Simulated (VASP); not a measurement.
# Os (P6_3/mmc) in VASP: notebook

Os is run at these levels: PBEsol; tasks: electric field gradients.

Program: VASP 6.6.1. These are calculated values, not measurements. Logs are shortened: lines on timing, memory, paths and dates and some standing lists are left out, and cuts for length are marked.

### 1 The cell of the first run

The structure is hexagonal, space group P6_3/mmc (No. 194). Conventional cell: a = 2.734 Å, b = 2.734 Å, c = 4.449 Å, α = 90.00°, β = 90.00°, γ = 120.00°. Os (site symmetry -6m2) has 12 Os at 2.73 Å within 3.6 Å.

### 2 Electric field gradients, PBEsol (zz strain of +3 %)

The input, INCAR:

```
  PREC = Accurate
  ENCUT = 520
  EDIFF = 1E-8
  ISMEAR = -1
  SIGMA = 0.05
  LREAL = F
  LASPH = T
  NELM = 120
  ALGO = Normal
  ISIF = 2
  LWAVE = F
  LCHARG = F
  GGA = PS
  LEFG = T
  NBANDS = 15
  GGA_COMPAT = F
```

The input, KPOINTS:

```
Automatic mesh
0
Gamma
  15 15 9
```

The input, POSCAR:

```
Os
1.0
    2.7340999755      0.0000000000      0.0000000000
   -1.3670499878      2.3678000353      0.0000000000
    0.0000000000      0.0000000000      4.4492910000
Os
2
Direct
    0.3333333333      0.6666666667      0.2500000000
    0.6666666667      0.3333333333      0.7500000000
```

Potentials or basis: VASP PAW PBE potentials, release 64 (Os).

Run with:

```sh
$ cat potpaw_PBE.64/Os/POTCAR > POTCAR
$ mpirun -np 1 vasp_std > vasp.out
```

OUTCAR:

```text
PREC = Accurate
   ENCUT = 520
   EDIFF = 1E-8
   ISMEAR = -1
   LREAL = F
   LASPH = T
   NELM = 120
   ISIF = 2
   GGA = PS

 ion  position               nearest neighbor table
   1  0.333  0.667  0.250-   2 2.73   2 2.73   2 2.73   2 2.73   2 2.73   2 2.73
   2  0.667  0.333  0.750-   1 2.73   1 2.73   1 2.73   1 2.73   1 2.73   1 2.73

  LATTYP: Found a hexagonal cell.
 ALAT       =     2.7340999755
 C/A-ratio  =     1.6273329578

  Lattice vectors:

 A1 = (   2.7340999755,   0.0000000000,   0.0000000000)
 A2 = (  -1.3670499878,   2.3678000353,   0.0000000000)
 A3 = (   0.0000000000,   0.0000000000,   4.4492910000)

Analysis of symmetry for initial positions (statically):
=====================================================================
 Subroutine PRICEL returns:
 Original cell was already a primitive cell.

 Routine SETGRP: Setting up the symmetry group for a
 hexagonal supercell.

 Subroutine GETGRP returns: Found 24 space group operations
 (whereof 12 operations were pure point group operations)
 out of a pool of 24 trial point group operations.

The static configuration has the point symmetry D_3d.
 The point group associated with its full space group is D_6h.

Analysis of symmetry for dynamics (positions and initial velocities):
=====================================================================
 Subroutine PRICEL returns:
 Original cell was already a primitive cell.

 Routine SETGRP: Setting up the symmetry group for a
 hexagonal supercell.

 Subroutine GETGRP returns: Found 24 space group operations
 (whereof 12 operations were pure point group operations)
 out of a pool of 24 trial point group operations.

The dynamic configuration has the point symmetry D_3d.
 The point group associated with its full space group is D_6h.

 Subroutine INISYM returns: Found 24 space group operations
 (whereof 12 operations are pure point group operations),
 and found     1 'primitive' translations

----------------------------------------------------------------------------------------

                                     Primitive cell

  volume of cell :      28.8038

  direct lattice vectors                    reciprocal lattice vectors
     2.734099975  0.000000000  0.000000000     0.365751073  0.211166481  0.000000000
    -1.367049988  2.367800035  0.000000000     0.000000000  0.422332961  0.000000000
     0.000000000  0.000000000  4.449291000     0.000000000  0.000000000  0.224754910

  length of vectors
     2.734099975  2.734099976  4.449291000     0.422332961  0.422332961  0.224754910

  position of ions in fractional coordinates (direct lattice)
     0.333333333  0.666666667  0.250000000
     0.666666667  0.333333333  0.750000000

  ion indices of the primitive-cell ions
   primitive index   ion index
                 1           1
                 2           2

----------------------------------------------------------------------------------------

 KPOINTS: Automatic mesh

Automatic generation of k-mesh.
 Grid dimensions read from file:
 generate k-points for:   15   15    9

 Generating k-lattice:

  Cartesian coordinates                     Fractional coordinates (reciprocal lattice)
     0.024383405  0.014077765  0.000000000     0.066666667  0.000000000  0.000000000
     0.000000000  0.028155531  0.000000000     0.000000000  0.066666667  0.000000000
     0.000000000  0.000000000  0.024972768     0.000000000  0.000000000  0.111111111

  Length of vectors
     0.028155531  0.028155531  0.024972768

  Shift w.r.t. Gamma in fractional coordinates (k-lattice)
     0.000000000  0.000000000  0.000000000

 Subroutine IBZKPT returns following result:
 ===========================================

 Found    135 irreducible k-points:

 Following reciprocal coordinates:
            Coordinates               Weight
  0.000000  0.000000  0.000000      1.000000
  0.066667 -0.000000  0.000000      6.000000
  0.133333 -0.000000  0.000000      6.000000
  0.200000 -0.000000  0.000000      6.000000
  0.266667 -0.000000  0.000000      6.000000
  0.333333 -0.000000  0.000000      6.000000
[... 16 lines left out ...]
  0.333333  0.200000  0.000000     12.000000
  0.400000  0.200000  0.000000      6.000000
 [... further k-points ...]
   k-points           NKPTS =    135   k-points in BZ     NKDIM =    135   number of bands    NBANDS=     15
   number of dos      NEDOS =    301   number of ions     NIONS =      2
   total plane-waves  NPLWV =  14400
   dimension x,y,z NGX =    20 NGY =   20 NGZ =   36
   dimension x,y,z NGXF=    40 NGYF=   40 NGZF=   72
   ions per type =               2
   NGX,Y,Z   is equivalent  to a cutoff of  12.16, 12.16, 13.45 a.u.
   NGXF,Y,Z  is equivalent  to a cutoff of  24.32, 24.32, 26.90 a.u.
 SYSTEM =  unknown system
   PREC   = accura    normal or accurate (medium, high low for compatibility)
   ISTART =      0    job   : 0-new  1-cont  2-samecut
   ICHARG =      2    charge: 1-file 2-atom 10-const
   ISPIN  =      1    spin polarized calculation?
   LNONCOLLINEAR =      F non collinear calculations
   LSORBIT =      F    spin-orbit coupling
   LASPH  =      T    aspherical Exc in radial PAW
   ENCUT  =  520.0 eV  38.22 Ry    6.18 a.u.   5.08  5.08  8.27*2*pi/ulx,y,z
   NELM   =    120;   NELMIN=  2; NELMDL= -5     # of ELM steps
   EDIFF  = 0.1E-07   stopping-criterion for ELM
   LREAL  =      F    real-space projection
   EDIFFG = 0.1E-06   stopping-criterion for IOM
   NSW    =      0    number of steps for IOM
   IBRION =     -1    ionic relax: 0-MD 1-quasi-New 2-CG
   NFREE  =      0    steps in history (QN), initial steepest desc. (CG)
   ISIF   =      2    stress and relaxation
   ISYM   =      2    0-nonsym 1-usesym 2-fastsym
   POTIM  = 0.5000    time-step for ionic-motion
   TEBEG  =    0.0;   TEEND  =   0.0 temperature during run
   PSTRESS=    0.0 pullay stress
   NELECT =      16.0000    total number of electrons
   NUPDOWN=      -1.0000    fix difference up-down
   EMIN   =  10.00;   EMAX   =-10.00  energy-range for DOS
   EFERMI =   0.00;   METHOD = LEGACY
   ISMEAR =    -1;   SIGMA  =   0.05  broadening in eV -4-tet -1-fermi 0-gaus
   EFERMI_NEDOS =   21; number of points for ismear=-14 and -15
   IALGO  =     38    algorithm
   IMIX   =      4    mixing-type and parameters
     AMIX     =   0.40;   BMIX     =  1.00
     AMIX_MAG =   1.60;   BMIX_MAG =  1.00
  volume/ion in A,a.u.               =      14.40        97.19
  Fermi-wavevector in a.u.,A,eV,Ry     =   1.345751  2.543101 24.640778  1.811046
  Thomas-Fermi vector in A             =   2.473639
   LORBIT       =      0    0 simple, 1 ext, 2 COOP (PROOUT), +10 PAW based schemes
   GGA     = PS    functional components
   LHFCALC =     F    Hartree Fock is set to
   AEXX    =    0.0000 exact exchange contribution
   IVDW    =     0    specifies the selected vdW correction
   LEPSILON=     F    determine dielectric tensor
   LRPA    =     F    only Hartree local field effects (RPA)
 non-spin polarized calculation
  energy-cutoff  :      520.00
  volume of cell :       28.80
 maximum number of plane-waves:       786
   NGX = 11   NGY = 11   NGZ = 17

 number of electron      16.0000000 magnetization

 Free energy of the ion-electron system (eV)
  ---------------------------------------------------
  ext. energy  EPLUGINS =         0.00000000
  ---------------------------------------------------
  free energy    TOTEN  =       -24.41916857 eV

  energy without entropy =      -24.41013452  energy(sigma->0) =      -24.41465154

 E-fermi :   8.8492     XC(G=0): -13.9888

 val. band max:        8.8486745154   @ k =   0.1333  -0.0000   0.3333
 cond. band min:       8.8607538400   @ k =   0.2667  -0.0000   0.0000
 fundamental gap:      0.0120793246
 Fermi energy:         8.8491880933

 k-point     1 :       0.0000    0.0000    0.0000
  band No.  band energies     occupation
      1      -1.8610      2.00000
      2       1.2707      2.00000
      3       5.8477      2.00000
      4       5.9732      2.00000
      5       5.9732      2.00000
      6       6.6999      2.00000
      7       6.6999      2.00000
      8       7.6300      2.00000
      9       7.6300      2.00000
     10       8.5430      1.99563
     11      10.4985      0.00000
     12      10.4985      0.00000
     13      17.1817      0.00000
     14      23.0723      0.00000
     15      25.1838      0.00000

 k-point     2 :       0.0667   -0.0000    0.0000
  band No.  band energies     occupation
      1      -1.6822      2.00000
      2       1.4360      2.00000
      3       5.5305      2.00000
      4       6.1312      2.00000
      5       6.2427      2.00000
      6       6.5891      2.00000
      7       6.8488      2.00000
      8       7.3491      2.00000
      9       7.5054      2.00000
     10       7.9348      2.00000
     11      10.5752      0.00000
     12      11.4128      0.00000
     13      17.1571      0.00000
     14      23.4387      0.00000
     15      25.4365      0.00000

 k-point     3 :       0.1333   -0.0000    0.0000
  band No.  band energies     occupation
      1      -1.1672      2.00000
      2       1.8840      2.00000
      3       5.0869      2.00000
      4       6.2379      2.00000
      5       6.2996      2.00000
      6       6.5962      2.00000
      7       6.7062      2.00000
      8       7.1905      2.00000
      9       7.2850      2.00000
     10       7.5113      2.00000
     11      10.7536      0.00000
     12      12.9815      0.00000
     13      17.0609      0.00000
     14      24.3453      0.00000
     15      26.0369      0.00000
[... 343 lines left out ...]
 k-point    23 :       0.3333    0.2000    0.0000
  band No.  band energies     occupation
      1       2.7860      2.00000
      2       2.9462      2.00000
      3       3.1237      2.00000
      4       4.8085      2.00000
      5       5.3293      2.00000
      6       6.0858      2.00000
      7       6.9505      2.00000
      8       9.5607      0.00000
      9      10.7427      0.00000
     10      10.8790      0.00000
     11      13.3304      0.00000
     12      15.6715      0.00000
     13      17.6224      0.00000
     14      19.1297      0.00000
     15      21.4886      0.00000

 k-point    24 :       0.4000    0.2000    0.0000
  band No.  band energies     occupation
      1       2.6906      2.00000
      2       3.0339      2.00000
      3       3.0346      2.00000
      4       5.1027      2.00000
      5       5.3887      2.00000
      6       5.9073      2.00000
      7       7.1263      2.00000
      8      10.1209      0.00000
      9      10.7276      0.00000
     10      10.7607      0.00000
     11      14.0163      0.00000
     12      14.6594      0.00000
     13      17.1305      0.00000
     14      19.9112      0.00000
     15      22.0544      0.00000

 [... further k-points ...]

------------------------ aborting loop because EDIFF is reached ----------------------------------------

  FORCE on cell =-STRESS in cart. coord.  units (eV):
  Direction    XX          YY          ZZ          XY          YZ          ZX
  --------------------------------------------------------------------------------------
  -------------------------------------------------------------------------------------
  Total       -1.5794934     -1.5794934     -4.5873116      0.0000000      0.0000000      0.0000000
  in kB      -87.8573627    -87.8573627   -255.1635297      0.0000000      0.0000000      0.0000000
  external PRESSURE =    -143.6260851 kB  Pullay stress =       0.0000000 kB

 VOLUME and BASIS-vectors are now :
 -----------------------------------------------------------------------------
  energy-cutoff  :      520.00
  volume of cell :       28.80
      direct lattice vectors                 reciprocal lattice vectors
     2.734099975  0.000000000  0.000000000     0.365751073  0.211166481  0.000000000
    -1.367049988  2.367800035  0.000000000     0.000000000  0.422332961  0.000000000
     0.000000000  0.000000000  4.449291000     0.000000000  0.000000000  0.224754910

 POSITION                                       TOTAL-FORCE (eV/Angst)
 -----------------------------------------------------------------------------------
     -0.00000      1.57853      1.11232        -0.000000      0.000000      0.000000
      1.36705      0.78927      3.33697         0.000000     -0.000000      0.000000
 -----------------------------------------------------------------------------------
    total drift:                               -0.000000      0.000000     -0.000000

  FREE ENERGIE OF THE ION-ELECTRON SYSTEM (eV)
  ---------------------------------------------------
  free  energy   TOTEN  =       -24.4191685720 eV

  energy  without entropy=      -24.4101345157  energy(sigma->0) =      -24.41465154

 Electric field gradients (V/A^2)
---------------------------------------------------------------------
 ion       V_xx      V_yy      V_zz      V_xy      V_xz      V_yz
---------------------------------------------------------------------
   1       5.768     5.768   -11.536    -0.000     0.000    -0.000
   2       5.768     5.768   -11.536    -0.000    -0.000     0.000
---------------------------------------------------------------------

 Electric field gradients after diagonalization (V/A^2)
 (convention: |V_zz| > |V_xx| > |V_yy|)
----------------------------------------------------------------------
 ion       V_xx      V_yy      V_zz     asymmetry (V_yy - V_xx)/ V_zz
----------------------------------------------------------------------
   1       5.768     5.768   -11.536       0.000
   2       5.768     5.768   -11.536       0.000
----------------------------------------------------------------------

           NMR quadrupolar parameters

 Cq : quadrupolar parameter    Cq=e*Q*V_zz/h
 eta: asymmetry parameters     (V_yy - V_xx)/ V_zz
 Q  : nuclear electric quadrupole moment in mb (millibarn)
----------------------------------------------------------------------
 ion       Cq(MHz)       eta       Q (mb)
----------------------------------------------------------------------
   1      -0.028       0.000       1.000
   2      -0.028       0.000       1.000
----------------------------------------------------------------------
```

Wall time 73 s (1 thread of Intel Xeon 8481C, shared host); peak memory 0.18 GiB.

Results:

```yaml
Free_energy: -24.4192 eV
Pressure: -14.4 GPa
Band_gap_on_the_k_mesh: zero (bands 8 and 9 overlap by 3.85 eV)
Largest_electric_field_gradient_by_atom: Os -11.5 V/Å²
```

Stress tensor (GPa, compression positive):
```
 -8.79   0.00   0.00
  0.00  -8.79   0.00
  0.00   0.00 -25.52
```

Levels at points of the mesh, in eV from the Fermi level:
| k point | band 4 | band 5 | band 6 | band 7 | band 8 | band 9 | band 10 | band 11 | band 12 | band 13 |
| --- | --- | --- | --- | --- | --- | --- | --- | --- | --- | --- |
| (0.00, 0.00, 0.00) | -2.88 | -2.88 | -2.15 | -2.15 | -1.22 | -1.22 | -0.31 | 1.65 | 1.65 | 8.33 |

Electric field gradients, principal values (V/Å²):
```csv
atom,least,middle,greatest (by size)
1 Os,5.768,5.768,-11.536
2 Os,5.768,5.768,-11.536
```

Caveat: the cell differs from its parent crystal (zz strain of +3 %); the stress differs along the axes, from -26 to -9 GPa; without QUAD_EFG the Cq values of the log hold for a quadrupole moment of 1 mb, not for the nuclei; the PAW data sets were made with another functional, which shifts forces and pressure a little; spin-orbit coupling is left out, which moves the levels of the heavy elements.

(Continued in part 2 of 2.)

The gap in the log of VASP goes by the Fermi energy; the results here count the filled bands.